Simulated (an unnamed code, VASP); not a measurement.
CdTe in VASP and in the unnamed code

INCAR

```
SYSTEM = CdTe
PREC = Accurate ; ENCUT = 450
EDIFF = 1E-7 ; ISMEAR = 0
SIGMA = 0.02 ; LREAL = .False.
LASPH = .True. ; NELM = 120
ALGO = Normal ; ISIF = 2
LWAVE = .False. ; LCHARG = .False.
GGA = PS ; IBRION = 2
NSW = 60 ; EDIFFG = -0.002
GGA_COMPAT = .False. ; NELMIN = 4
```

File KPOINTS:

```
regular mesh
0
Gamma
  6 6 6
  0 0 0
```

File POSCAR:

```
CdTe
1.0
    0.0179140402      3.2598133459      3.2263144388
    3.2598133459      0.0179140402      3.2263144388
    3.2777273861      3.2777273861      0.0000000000
Cd Te
1 1
Direct
    0.0011435930      0.0011435930     -0.0011435930
    0.2488564070      0.2488564070      0.2511435930
```

Input for the unnamed code:

```yaml
crystal:
  lattice:
    - [0.0179140402, 3.2598133459, 3.2263144388]
    - [3.2598133459, 0.0179140402, 3.2263144388]
    - [3.2777273861, 3.2777273861, 0.0]
  atoms:
    - { symbol: Cd, position: [0.001143593, 0.001143593, -0.001143593] }
    - { symbol: Te, position: [0.248856407, 0.248856407, 0.251143593] }
basis:
  ecutwfc: 420
kpoints:
  mp_grid: { grid: [6, 6, 6] }
hamiltonian:
  xc: pbesol
  pseudopotentials: { kind: paw, paw: { folder: soft_1 } }
scf:
  occupations: { method: gaussian, width: 0.02 }
output:
  forces: true
  stress: true
  eigenvalues: true
relax:
  adjacent_minimum: "off"
  f_tol: 0.002
  max_steps: 40
```

Change from the starting cell: strained cell.

Alike in both runs: task relaxation of the atoms; functional PBEsol; k mesh 6 × 6 × 6; occupations gaussian, width 0.02 eV; no spin polarisation.

|  | VASP | unnamed code |
| --- | --- | --- |
| version | VASP 6.6.1 | unnamed code |
| potentials or method | VASP PAW PBE potentials, release 64 (Cd, Te) | scalar-relativistic, plane waves, PAW |
| plane-wave cutoff (eV) | 450 | 420 |
| valence electrons in the cell | 18 | 36 |

```tsv
	VASP	unnamed code	unnamed code less VASP
gap on the k mesh at the Fermi level, each at its own relaxed structure (eV)	0.62	0.61	-0.004
```

VASP's potentials were made for PBE, not for PBEsol, and the unnamed code warns of the same on its side. VASP's potentials hold 18 valence electrons a cell and the unnamed code's 36, so a difference there can come from the potentials and not from the codes. The unnamed code's warnings: stress scf threshold loose.

Spin-orbit coupling is off throughout. Noted on VASP's run: the relaxation stopped at its first step, so nothing moved.

Run times:

- unnamed code: 1.9 s of wall time on 4 threads of an Intel Xeon 6975P-C (Granite Rapids), started by `dft run input.yaml --threads 4 --pin off --max-ram 10240MiB --backend cpu --events-out ev --progress --plain --runs-dir out`.

Each run was timed once on a shared host, so it is rough. The unnamed code's time covers its whole relaxation, of 2 steps. The unnamed code was a development build.
